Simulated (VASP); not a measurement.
The system is WCl2.

```
CELL_PARAMETERS angstrom
1.83319 3.17518 0.00000
-1.83319 3.17518 0.00000
-1.83319 1.05839 6.01064
ATOMIC_POSITIONS crystal
W 0.00000 0.00000 0.00000
Cl 0.25000 0.50000 0.75000
Cl 0.75000 0.50000 0.25000
```

- Program: VASP 6.6.1
- Task: relaxation of cell and atoms
- Functional: LDA
- Potentials or basis: VASP PAW LDA potentials, release 64 (W_sv, Cl)
- Cutoff: 600 eV
- k mesh: 6 × 6 × 6
- Occupations: fermi-dirac, width 0.1 eV
- Spin: no spin polarisation

At the start: pressure -16.3 GPa; volume 23.32 Å³/atom.

Question: How do energy, volume and symmetry change on relaxing?

Answer: Over 21 steps the energy falls by 555.6 meV/atom and the volume is 17.46 Å³/atom (-25.2 %); space group R-3m (No. 166, to 0.1 Å) before and after.

The path:
```csv
step,energy change (eV),largest force (eV/Å),pressure (GPa),volume (Å³)
1,0.0000,1.2876,-16.28,69.97
2,-0.1530,4.9259,33.52,48.51
3,-0.9524,1.1687,-0.05,57.10
4,-0.9532,1.2427,0.53,56.86
5,-1.3103,1.0887,1.03,54.64
6,-1.0836,0.5780,15.33,47.02
7,-1.5931,0.6740,1.44,52.44
8,-1.6000,0.0123,5.97,49.69
9,-1.6539,0.3490,3.13,51.08
10,-1.6540,0.3098,3.41,50.92
11,-1.6111,0.6692,-6.29,54.13
12,-1.6663,0.0328,-0.02,51.92
13,-1.6663,0.0262,0.03,51.90
14,-1.6663,0.0199,0.09,51.88
15,-1.6664,0.0194,0.10,51.91
16,-1.6666,0.0191,0.10,52.01
17,-1.6668,0.0189,0.11,52.22
18,-1.6668,0.0167,0.02,52.30
19,-1.6669,0.0134,-0.16,52.44
20,-1.6669,0.0148,-0.10,52.39
21,-1.6669,0.0060,0.03,52.37
```

Final structure:
```cif
data_structure
_symmetry_space_group_name_H-M 'P 1'
_symmetry_Int_Tables_number 1
_cell_length_a 3.0516
_cell_length_b 3.0516
_cell_length_c 6.7284
_cell_angle_alpha 76.893
_cell_angle_beta 90.000
_cell_angle_gamma 60.000
_cell_volume 52.37
loop_
_atom_site_label
_atom_site_type_symbol
_atom_site_fract_x
_atom_site_fract_y
_atom_site_fract_z
_atom_site_occupancy
W1 W 0.00000 0.00000 0.00000 1
Cl1 Cl 0.24523 0.50954 0.73570 1
Cl2 Cl 0.75477 0.49046 0.26430 1
```

Caveat: the volume moved by over 15 % at a fixed basis, so the end points are rough.

The LDA cell relaxation behind this (3 atoms in its input) took 9 min of wall time on one MPI rank of Intel Xeon 8481C. The command was `mpirun -np 1 vasp_std > vasp.out`. The host was shared with other jobs, which can slow a run.
